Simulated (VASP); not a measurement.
# Bi (Im-3m) in VASP: single point with PBEsol

Aim: the single point of Bi with PBEsol.

Everything below comes from runs of VASP 6.6.1. Logs are shortened: lines on timing, memory, paths and dates and some standing lists are left out, and cuts for length are marked.

### 1 The cell of the first run

Symmetry: Im-3m, No. 229, cubic system. The conventional cell has a = 3.654 Å, b = 3.654 Å, c = 3.654 Å, α = 90.00°, β = 90.00°, γ = 90.00°. Within 4.2 Å of Bi (site symmetry m-3m) lie 14 Bi at 3.16 to 3.65 Å.

This isn't the form of Bi at room conditions, which is rhombohedral.

### 2 Single point, PBEsol

Contents of INCAR:

```
PREC     = Accurate       # precision mode
ENCUT    = 500            # plane-wave cutoff, eV
EDIFF    = 1E-6           # SCF threshold, eV
ISMEAR   = 0              # smearing method
SIGMA    = 0.3            # smearing width, eV
LREAL    = F              # projectors in reciprocal space
LASPH    = T              # aspherical terms in the spheres
NELM     = 120            # most SCF steps
ALGO     = Normal         # electronic algorithm
ISIF     = 2              # what is computed and relaxed
LWAVE    = F              # write WAVECAR
LCHARG   = T              # write CHGCAR
GGA      = PS             # functional
LELF     = T              # ELF
LVHAR    = T            
NBANDS   = 14             # bands
GGA_COMPAT= F
```

Contents of KPOINTS:

```
Automatic mesh
0
Gamma
  16 16 16
```

Contents of POSCAR:

```
Bi
1.0
   -1.8272416630      1.8272416630      1.8272416630
    1.8272416630     -1.8272416630      1.8272416630
    1.8272416630      1.8272416630     -1.8272416630
Bi
1
Direct
    0.0000000000      0.0000000000      0.0000000000
```

Potentials or basis: VASP PAW PBE potentials, release 64 (Bi_d).

Launch:

```sh
> cat potpaw_PBE.64/Bi_d/POTCAR > POTCAR
> mpirun -np 1 vasp_std > vasp.out
```

OUTCAR:

```text
PREC = Accurate
   ENCUT = 500
   EDIFF = 1E-6
   ISMEAR = 0
   LREAL = F
   LASPH = T
   NELM = 120
   ISIF = 2
   GGA = PS

 ion  position               nearest neighbor table
   1  0.000  0.000  0.000-

  LATTYP: Found a body centered cubic cell.
 ALAT       =     3.6544833260

  Lattice vectors:

 A1 = (  -1.8272416630,   1.8272416630,   1.8272416630)
 A2 = (   1.8272416630,  -1.8272416630,   1.8272416630)
 A3 = (   1.8272416630,   1.8272416630,  -1.8272416630)

Analysis of symmetry for initial positions (statically):
=====================================================================
 Subroutine PRICEL returns:
 Original cell was already a primitive cell.

 Routine SETGRP: Setting up the symmetry group for a
 body centered cubic supercell.

 Subroutine GETGRP returns: Found 48 space group operations
 (whereof 48 operations were pure point group operations)
 out of a pool of 48 trial point group operations.

The static configuration has the point symmetry O_h .

Analysis of symmetry for dynamics (positions and initial velocities):
=====================================================================
 Subroutine PRICEL returns:
 Original cell was already a primitive cell.

 Routine SETGRP: Setting up the symmetry group for a
 body centered cubic supercell.

 Subroutine GETGRP returns: Found 48 space group operations
 (whereof 48 operations were pure point group operations)
 out of a pool of 48 trial point group operations.

The dynamic configuration has the point symmetry O_h .

 Subroutine INISYM returns: Found 48 space group operations
 (whereof 48 operations are pure point group operations),
 and found     1 'primitive' translations

----------------------------------------------------------------------------------------

                                     Primitive cell

  volume of cell :      24.4033

  direct lattice vectors                    reciprocal lattice vectors
    -1.827241663  1.827241663  1.827241663     0.000000000  0.273636493  0.273636493
     1.827241663 -1.827241663  1.827241663     0.273636493  0.000000000  0.273636493
     1.827241663  1.827241663 -1.827241663     0.273636493  0.273636493  0.000000000

  length of vectors
     3.164875398  3.164875398  3.164875398     0.386980439  0.386980439  0.386980439

  position of ions in fractional coordinates (direct lattice)
     0.000000000  0.000000000  0.000000000

  ion indices of the primitive-cell ions
   primitive index   ion index
                 1           1

----------------------------------------------------------------------------------------

 KPOINTS: Automatic mesh

Automatic generation of k-mesh.
 Grid dimensions read from file:
 generate k-points for:   16   16   16

 Generating k-lattice:

  Cartesian coordinates                     Fractional coordinates (reciprocal lattice)
     0.000000000  0.017102281  0.017102281     0.062500000  0.000000000  0.000000000
     0.017102281  0.000000000  0.017102281     0.000000000  0.062500000  0.000000000
     0.017102281  0.017102281  0.000000000     0.000000000  0.000000000  0.062500000

  Length of vectors
     0.024186277  0.024186277  0.024186277

  Shift w.r.t. Gamma in fractional coordinates (k-lattice)
     0.000000000  0.000000000  0.000000000

 Subroutine IBZKPT returns following result:
 ===========================================

 Found    145 irreducible k-points:

 Following reciprocal coordinates:
            Coordinates               Weight
  0.000000  0.000000  0.000000      1.000000
  0.062500  0.000000  0.000000     12.000000
  0.125000  0.000000  0.000000     12.000000
  0.187500  0.000000  0.000000     12.000000
  0.250000  0.000000  0.000000     12.000000
  0.312500  0.000000  0.000000     12.000000
[... 16 lines left out ...]
  0.187500  0.187500  0.000000     24.000000
  0.250000  0.187500  0.000000     48.000000
 [... further k-points ...]
   k-points           NKPTS =    145   k-points in BZ     NKDIM =    145   number of bands    NBANDS=     14
   number of dos      NEDOS =    301   number of ions     NIONS =      1
   total plane-waves  NPLWV =  13824
   dimension x,y,z NGX =    24 NGY =   24 NGZ =   24
   dimension x,y,z NGXF=    48 NGYF=   48 NGZF=   48
   ions per type =               1
   NGX,Y,Z   is equivalent  to a cutoff of  12.61, 12.61, 12.61 a.u.
   NGXF,Y,Z  is equivalent  to a cutoff of  25.21, 25.21, 25.21 a.u.
 SYSTEM =  unknown system
   PREC   = accura    normal or accurate (medium, high low for compatibility)
   ISTART =      0    job   : 0-new  1-cont  2-samecut
   ICHARG =      2    charge: 1-file 2-atom 10-const
   ISPIN  =      1    spin polarized calculation?
   LNONCOLLINEAR =      F non collinear calculations
   LSORBIT =      F    spin-orbit coupling
   LASPH  =      T    aspherical Exc in radial PAW
   ENCUT  =  500.0 eV  36.75 Ry    6.06 a.u.   5.77  5.77  5.77*2*pi/ulx,y,z
   NELM   =    120;   NELMIN=  2; NELMDL= -5     # of ELM steps
   EDIFF  = 0.1E-05   stopping-criterion for ELM
   LREAL  =      F    real-space projection
   EDIFFG = 0.1E-04   stopping-criterion for IOM
   NSW    =      0    number of steps for IOM
   IBRION =     -1    ionic relax: 0-MD 1-quasi-New 2-CG
   NFREE  =      0    steps in history (QN), initial steepest desc. (CG)
   ISIF   =      2    stress and relaxation
   ISYM   =      2    0-nonsym 1-usesym 2-fastsym
   POTIM  = 0.5000    time-step for ionic-motion
   TEBEG  =    0.0;   TEEND  =   0.0 temperature during run
   PSTRESS=    0.0 pullay stress
   NELECT =      15.0000    total number of electrons
   NUPDOWN=      -1.0000    fix difference up-down
   EMIN   =  10.00;   EMAX   =-10.00  energy-range for DOS
   EFERMI =   0.00;   METHOD = LEGACY
   ISMEAR =     0;   SIGMA  =   0.30  broadening in eV -4-tet -1-fermi 0-gaus
   EFERMI_NEDOS =   21; number of points for ismear=-14 and -15
   IALGO  =     38    algorithm
   IMIX   =      4    mixing-type and parameters
     AMIX     =   0.40;   BMIX     =  1.00
     AMIX_MAG =   1.60;   BMIX_MAG =  1.00
  volume/ion in A,a.u.               =      24.40       164.68
  Fermi-wavevector in a.u.,A,eV,Ry     =   1.391947  2.630398 26.361499  1.937516
  Thomas-Fermi vector in A             =   2.515737
   LORBIT       =      0    0 simple, 1 ext, 2 COOP (PROOUT), +10 PAW based schemes
   GGA     = PS    functional components
   LHFCALC =     F    Hartree Fock is set to
   AEXX    =    0.0000 exact exchange contribution
   IVDW    =     0    specifies the selected vdW correction
   LEPSILON=     F    determine dielectric tensor
   LRPA    =     F    only Hartree local field effects (RPA)
 non-spin polarized calculation
 Gauss-broadening in eV      SIGMA  =   0.30
  energy-cutoff  :      500.00
  volume of cell :       24.40
 maximum number of plane-waves:       637
   NGX = 11   NGY = 11   NGZ = 11

 number of electron      15.0000007 magnetization

 Free energy of the ion-electron system (eV)
  ---------------------------------------------------
  ext. energy  EPLUGINS =         0.00000000
  ---------------------------------------------------
  free energy    TOTEN  =        -3.94172279 eV

  energy without entropy =       -3.91804260  energy(sigma->0) =       -3.92988269

 E-fermi :  11.1293     XC(G=0): -11.6525

 val. band max:       11.0886485342   @ k =   0.3125   0.1250   0.0625
 cond. band min:      11.1733122916   @ k =   0.1875   0.1875   0.0625
 fundamental gap:      0.0846637574
 Fermi energy:        11.1293207213

 k-point     1 :       0.0000    0.0000    0.0000
  band No.  band energies     occupation
      1     -12.1041      2.00000
      2     -12.1041      2.00000
      3     -12.1041      2.00000
      4     -11.8232      2.00000
      5     -11.8232      2.00000
      6      -4.3794      2.00000
      7      18.2723      0.00000
      8      18.2723      0.00000
      9      18.2723      0.00000
     10      21.5627      0.00000
     11      21.5627      0.00000
     12      21.5627      0.00000
     13      23.9101      0.00000
     14      24.6189      0.00000

 k-point     2 :       0.0625    0.0000    0.0000
  band No.  band energies     occupation
      1     -12.1077      2.00000
      2     -12.0990      2.00000
      3     -12.0874      2.00000
      4     -11.8274      2.00000
      5     -11.8237      2.00000
      6      -4.2853      2.00000
      7      17.2710      0.00000
      8      17.9243      0.00000
      9      18.1322      0.00000
     10      21.0315      0.00000
     11      21.3755      0.00000
     12      21.4896      0.00000
     13      24.3506      0.00000
     14      24.9486      0.00000

 k-point     3 :       0.1250    0.0000    0.0000
  band No.  band energies     occupation
      1     -12.1182      2.00000
      2     -12.0860      2.00000
      3     -12.0395      2.00000
      4     -11.8386      2.00000
      5     -11.8249      2.00000
      6      -4.0026      2.00000
      7      15.1868      0.00000
      8      17.0967      0.00000
      9      17.7221      0.00000
     10      20.2588      0.00000
     11      20.9700      0.00000
     12      21.4997      0.00000
     13      24.6414      0.00000
     14      25.7782      0.00000

 k-point     4 :       0.1875    0.0000    0.0000
  band No.  band energies     occupation
      1     -12.1339      2.00000
      2     -12.0708      2.00000
      3     -11.9671      2.00000
      4     -11.8522      2.00000
      5     -11.8267      2.00000
      6      -3.5318      2.00000
      7      12.8793      0.00000
      8      16.1125      0.00000
      9      17.1331      0.00000
     10      19.5859      0.00000
     11      20.5367      0.00000
     12      21.8014      0.00000
     13      24.7999      0.00000
     14      26.9095      0.00000

 k-point     5 :       0.2500    0.0000    0.0000
  band No.  band energies     occupation
      1     -12.1523      2.00000
      2     -12.0617      2.00000
      3     -11.8803      2.00000
      4     -11.8611      2.00000
      5     -11.8287      2.00000
      6      -2.8774      2.00000
      7      10.6167      1.98433
      8      15.1634      0.00000
      9      16.5095      0.00000
     10      19.0485      0.00000
     11      20.1552      0.00000
[... 276 lines left out ...]
 k-point    22 :       0.4375    0.1250    0.0000
  band No.  band energies     occupation
      1     -12.1736      2.00000
      2     -12.0617      2.00000
      3     -11.8466      2.00000
      4     -11.8418      2.00000
      5     -11.6759      2.00000
      6       0.4509      2.00000
      7       4.8073      2.00000
      8      11.3793      0.23856
      9      14.4167      0.00000
     10      19.2711      0.00000
     11      21.7857      0.00000
     12      24.4002      0.00000
     13      24.8224      0.00000
     14      31.0594      0.00000

 k-point    23 :       0.1875    0.1875    0.0000
  band No.  band energies     occupation
      1     -12.1371      2.00000
      2     -12.0506      2.00000
      3     -11.8728      2.00000
      4     -11.8461      2.00000
      5     -11.7972      2.00000
      6      -1.8787      2.00000
      7       9.1209      2.00000
      8      11.9206      0.00019
      9      15.1631      0.00000
     10      20.5570      0.00000
     11      20.9099      0.00000
     12      23.8453      0.00000
     13      25.6289      0.00000
     14      27.1079      0.00000

 k-point    24 :       0.2500    0.1875    0.0000
  band No.  band energies     occupation
      1     -12.1440      2.00000
      2     -12.0350      2.00000
      3     -11.8674      2.00000
      4     -11.8512      2.00000
      5     -11.7551      2.00000
      6      -1.0253      2.00000
      7       7.6839      2.00000
      8      10.8262      1.84696
      9      14.6935      0.00000
     10      20.3542      0.00000
     11      21.5138      0.00000
     12      24.1687      0.00000
     13      26.5622      0.00000
     14      26.8551      0.00000

 [... further k-points ...]
[... 5 lines left out ...]
  --------------------------------------------------------------------------------------
  -------------------------------------------------------------------------------------
  Total        3.0690603      3.0690603      3.0690603      0.0000000      0.0000000      0.0000000
  in kB      201.4967506    201.4967506    201.4967506      0.0000000      0.0000000      0.0000000
  external PRESSURE =     201.4967506 kB  Pullay stress =       0.0000000 kB

 VOLUME and BASIS-vectors are now :
 -----------------------------------------------------------------------------
  energy-cutoff  :      500.00
  volume of cell :       24.40
      direct lattice vectors                 reciprocal lattice vectors
    -1.827241663  1.827241663  1.827241663     0.000000000  0.273636493  0.273636493
     1.827241663 -1.827241663  1.827241663     0.273636493  0.000000000  0.273636493
     1.827241663  1.827241663 -1.827241663     0.273636493  0.273636493  0.000000000

 POSITION                                       TOTAL-FORCE (eV/Angst)
 -----------------------------------------------------------------------------------
      0.00000      0.00000      0.00000         0.000000      0.000000      0.000000
 -----------------------------------------------------------------------------------
    total drift:                                0.000000      0.000000     -0.000000

  FREE ENERGIE OF THE ION-ELECTRON SYSTEM (eV)
  ---------------------------------------------------
  free  energy   TOTEN  =        -3.9417227880 eV

  energy  without entropy=       -3.9180425982  energy(sigma->0) =       -3.92988269
```

Wall time 34 s (1 thread of Intel Xeon 8481C, shared host); peak memory 0.16 GiB.

Results:

- Free energy: -3.9417 eV
- Pressure: 20.1 GPa
- Band gap on the k mesh: zero (an odd number of electrons rules out a gap without spin polarisation)

Caveat: the cell stands under pressure; so wide a smearing shifts energies and pressures; the PAW data sets were made with another functional, which shifts forces and pressure a little; spin-orbit coupling is left out, which moves the levels of the heavy elements.

The gap in the log of VASP goes by the Fermi energy; the results here count the filled bands.